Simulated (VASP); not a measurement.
A run of VASP 6.6.1:

File POSCAR:

```
Cu
1.0
    1.2047686733     -4.0304876995      0.0000000000
    1.2047686733      4.0304876995      0.0000000000
    0.0000000000      0.0000000000      2.4752851854
Cu
2
Direct
    0.8667706660      0.1332293340      0.7500000000
    0.1332293340      0.8667706660      0.2500000000
```

File INCAR.step1:

```
PREC = Accurate
ENCUT = 520
EDIFF = 1E-5
ISMEAR = -1
SIGMA = 0.05
LREAL = F
LASPH = T
NELM = 60
ALGO = Normal
ISIF = 2
LWAVE = T
GGA = PE
NBANDS = 18
KPAR = 2
```

Contents of INCAR.step2:

```
PREC = Accurate
ENCUT = 520
EDIFF = 1E-6
ISMEAR = -1
SIGMA = 0.05
LREAL = F
LASPH = T
NELM = 60
ALGO = Normal
ISIF = 2
LWAVE = F
LCHARG = T
GGA = PS
LHFCALC = T
AEXX = 0.25
HFSCREEN = 0.207
PRECFOCK = Normal
LVHAR = T
ISTART = 1
NBANDS = 18
KPAR = 2
```

KPOINTS

```
regular mesh
0
Gamma
  6 6 6
```

Potentials or basis: VASP PAW PBE potentials, release 64 (Cu).

Command:

```bash
$ cat potpaw_PBE.64/Cu/POTCAR > POTCAR
$ cp INCAR.step1 INCAR
$ mpirun -np 2 vasp_std > vasp.out
$ cp INCAR.step2 INCAR
$ mpirun -np 2 vasp_std > vasp.out
```

Hardware: 2 MPI ranks on Intel(R) Xeon(R) Platinum 8488C (Sapphire Rapids), on a shared host.

**Question.** How long does it take, and how much memory?

**Answer.** Wall time 59 min on 2 MPI ranks on Intel(R) Xeon(R) Platinum 8488C (Sapphire Rapids), on a shared host, peak memory 0.26 GiB a rank. Counts: k points 52.
